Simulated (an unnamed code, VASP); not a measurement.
# HfO2: VASP beside the unnamed code

Contents of INCAR:

```
ALGO = Normal
EDIFF = 1E-6
ENCUT = 520
GGA = PE
ISIF = 2
ISMEAR = 0
LASPH = T
LCHARG = F
LREAL = F
LWAVE = F
NBANDS = 31
NELM = 60
PREC = Accurate
SIGMA = 0.05
```

File KPOINTS:

```
k-points
0
Gamma
  6 6 8
```

Contents of POSCAR:

```
HfO2
1.0
    4.8812946518      0.0000000000      0.0000000000
    0.0000000000      4.8812946518      0.0000000000
    0.0000000000      0.0000000000      3.2380276120
Hf O
2 4
Direct
   -0.0999537446     -0.0999537446     -0.2130926856
    0.5000000000      0.5000000000      0.5000000000
    0.1948368017      0.8051631983      0.5000000000
    0.3051631983      0.3051631983      0.0000000000
    0.6948368017      0.6948368017      0.0000000000
    0.8051631983      0.1948368017      0.5000000000
```

Input for the unnamed code:

```yaml
crystal:
  lattice:
    - [4.8812946518, 0.0, 0.0]
    - [0.0, 4.8812946518, 0.0]
    - [0.0, 0.0, 3.238027612]
  atoms:
    - { symbol: Hf, position: [-0.0999537446, -0.0999537446, -0.2130926856] }
    - { symbol: Hf, position: [0.5, 0.5, 0.5] }
    - { symbol: O, position: [0.1948368017, 0.8051631983, 0.5] }
    - { symbol: O, position: [0.3051631983, 0.3051631983, 0.0] }
    - { symbol: O, position: [0.6948368017, 0.6948368017, 0.0] }
    - { symbol: O, position: [0.8051631983, 0.1948368017, 0.5] }
basis:
  ecutwfc: 420
kpoints:
  mp_grid: { grid: [6, 6, 8] }
hamiltonian:
  xc: pbe
  pseudopotentials: { kind: paw, paw: { folder: soft_1 } }
scf:
  occupations: { method: gaussian, width: 0.05 }
output:
  forces: true
  stress: true
  eigenvalues: true
  write_density: true
  write_potential: true
  elf: true
  volumetric_format: npy
```

Alike in both runs: task single point; functional PBE; k mesh 6 × 6 × 8; occupations gaussian, width 0.05 eV; no spin polarisation.

|  | VASP | unnamed code |
| --- | --- | --- |
| version | VASP 6.6.1 | unnamed code |
| potentials or method | VASP PAW PBE potentials, release 64 (Hf_pv, O) | scalar-relativistic, plane waves, PAW |
| plane-wave cutoff (eV) | 520 | 420 |
| valence electrons in the cell | 44 | 76 |

The unnamed code gave:

```
gap on the k mesh at the Fermi level (eV) : 1.22
least direct gap on the mesh (eV)         : 1.28
rms of the force components (eV/Å)        : 8.382
```

Problem. What did VASP give for the same quantities?

Solution. gap on the k mesh at the Fermi level (eV): 1.17; least direct gap on the mesh (eV): 1.25; rms of the force components (eV/Å): 8.521.

Atom by atom the forces differ by 0.149 eV/Å (rms over components). VASP's potentials hold 44 valence electrons a cell and the unnamed code's 76, so a difference there can come from the potentials and not from the codes.

Spin-orbit coupling is off throughout.

How long it took:

|  | VASP | unnamed code |
| --- | --- | --- |
| wall time | not given | 59 s |
| run on | 1 core | 2 threads |
| processor | AMD EPYC 9R45 (Zen 5) | Arm Neoverse N1 |
| launch command | `mpirun -np 1 vasp_std > vasp.out` | `dft run input.yaml --threads 2 --pin off --max-ram 4096MiB --backend cpu --events-out ev --progress --plain --runs-dir out` |

Each run was timed once on a shared host, so it is rough. A run may also have computed things that aren't shown. The unnamed code was a development build.
